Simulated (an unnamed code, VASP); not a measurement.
## One calculation of MgCd3Te4, two programs

```xyz
8
Lattice="4.6668 0.0000 0.0000 0.0000 4.6668 0.0000 0.0000 0.0000 13.1446" Properties=species:S:1:pos:R:3 pbc="T T T"
Mg    0.0000    0.0000    6.5723
Cd    0.0000    0.0000    0.0000
Cd    2.3334    2.3334    3.3188
Cd    2.3334    2.3334    9.8258
Te    2.3334    0.0000    4.9854
Te    0.0000    2.3334    8.1591
Te    2.3334    0.0000   11.4854
Te    0.0000    2.3334    1.6591
```

Alike in both runs: functional PBE; k mesh 6 × 6 × 2; no spin polarisation.

The unnamed code relaxed the structure, and its values are those at the end. VASP's run is a single point on that final structure, the one shown.

```csv
,VASP,unnamed code
version,VASP 6.6.1,unnamed code
potentials or method,"VASP PAW PBE potentials, release 64 (Mg, Cd, Te)","scalar-relativistic, plane waves, PAW"
plane-wave cutoff (eV),600,420
occupations,"gaussian, width 0.01 eV",fixed
valence electrons in the cell,62,134
```

The unnamed code gave:

```
gap on the k mesh at the Fermi level (eV) : 0.96
least direct gap on the mesh (eV)         : 0.96
pressure (GPa)                            : 0.0
rms of the force components (eV/Å)        : 0.000
```

What did VASP give for the same quantities?

gap on the k mesh at the Fermi level (eV): 0.96; least direct gap on the mesh (eV): 0.96; pressure (GPa): 0.1; rms of the force components (eV/Å): 0.005.

VASP's potentials hold 62 valence electrons a cell and the unnamed code's 134, so a difference there can come from the potentials and not from the codes.

Spin-orbit coupling is off throughout.

How long it took:

|  | unnamed code | VASP |
| --- | --- | --- |
| wall time | 40 s | not given |
| run on | 4 threads | 1 core |
| processor | Intel Xeon Platinum 8259CL (Skylake/Cascade Lake) | virtual AMD Turin |
| launch command | `dft run input.yaml --threads 4 --pin off --max-ram 8192MiB --backend cpu --events-out ev --progress --plain --runs-dir out` | `mpirun -np 1 vasp_std > vasp.out` |

Each run was timed once on a shared host, so it is rough. The unnamed code's time covers its whole relaxation, of 4 steps. The unnamed code was a development build. These times show the scale of the cost.
